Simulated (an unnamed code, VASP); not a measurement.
## Two plane-wave programs on GdN

```xyz
2
Lattice="0.0000 2.5088 2.5088 2.5088 0.0000 2.5088 2.5088 2.5088 0.0000" Properties=species:S:1:pos:R:3 pbc="T T T"
Gd    0.0000    0.0000    0.0000
N     2.5088    2.5088    2.5088
```

Alike in both runs: task single point; functional PBE; k mesh 12 × 12 × 12; occupations gaussian, width 0.05 eV; collinear spin.

|  | VASP | unnamed code |
| --- | --- | --- |
| version | VASP 6.6.1 | unnamed code |
| potentials or method | VASP PAW PBE potentials, release 64 (Gd, N) | scalar-relativistic, plane waves, PAW |
| plane-wave cutoff (eV) | 520 | 420 |
| valence electrons in the cell | 23 | 23 |

The unnamed code gave:

| Property | Result |
| --- | --- |
| gap on the k mesh at the Fermi level (eV) | none |
| pressure (GPa) | -2.8 |
| net moment per atom (μB) | 3.50 |
| size of the moment on the site where the two differ most (μB) | 6.87 |

**Question.** Which values does VASP return?

**Answer.** gap on the k mesh at the Fermi level (eV): none; pressure (GPa): -2.8; net moment per atom (μB): 3.50; size of the moment on the site where the two differ most (μB): 6.80.

Site moments also hang on the region over which each program counts them. A gap of «none» marks a metal or a gap that the smearing closes. The unnamed code's warnings: stability check not made.

Neither program's run includes spin-orbit coupling.

Time and hardware:

- unnamed code: 7 s of wall time on 1 thread of an Intel Xeon Platinum 8488C (Sapphire Rapids), started by `dft run input.yaml --threads 1 --pin off --max-ram 2560MiB --backend cpu --events-out ev --progress --plain --runs-dir out`.

Each time is that of a single run on a host shared with other jobs, which can slow it. A run may also have computed things that aren't shown. The unnamed code was a development build.
